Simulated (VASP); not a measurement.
# GaSeF: single point with PBE

GaSeF:

```xyz
6
Lattice="0.0000 5.4580 5.7598 1.8195 0.0000 5.7598 1.8195 5.4580 0.0000" Properties=species:S:1:pos:R:3 pbc="T T T"
Ga    1.8195    9.3783    5.7598
Ga    1.8195    1.5378    5.7598
Se    0.9098    4.6121    2.8799
Se    0.9098    0.8460    2.8799
F     1.8195    5.4580    5.7598
F     2.7293    8.1871    8.6397
```

The cell was generated, and may not be a known phase.

```yaml
Program: VASP 6.6.1
Task: single point
Functional: PBE
Potentials_or_basis: VASP PAW PBE potentials, release 64 (Ga_d, Se, F)
Cutoff: 600 eV
k_mesh: 3 × 3 × 3
Occupations: gaussian, width 0.15 eV
Spin: no spin polarisation
```

```yaml
Pressure: -0.1 GPa
Largest_force: 0.050 eV/Å
Band_gap_on_the_k_mesh: zero (bands 26 and 27 overlap by 0.40 eV)
```

Forces on the atoms (eV/Å):
```
Ga   0.000  0.016  0.000
Ga   0.000 -0.016  0.000
Se   0.000  0.050  0.000
Se   0.000 -0.050  0.000
F    0.000  0.000  0.000
F    0.000  0.000  0.000
```

Stress tensor (GPa, compression positive):
```
-0.33  0.00  0.00
 0.00  0.05  0.00
 0.00  0.00 -0.15
```

Levels at points of the mesh, in eV from the Fermi level:
| k point | band 24 | band 25 | band 26 | band 27 | band 28 | band 29 |
| --- | --- | --- | --- | --- | --- | --- |
| (0.00, 0.00, 0.00) | -2.66 | -1.51 | -1.13 | -0.17 | 1.02 | 1.92 |

Run time: 2.6 min on 1 thread of Intel(R) Xeon(R) Processor (Emerald Rapids), on a shared host, peak memory 0.38 GiB.

Caveat: the k points lie up to 0.63 Å⁻¹ apart; semilocal functionals underestimate gaps, and a narrow one can read as zero.
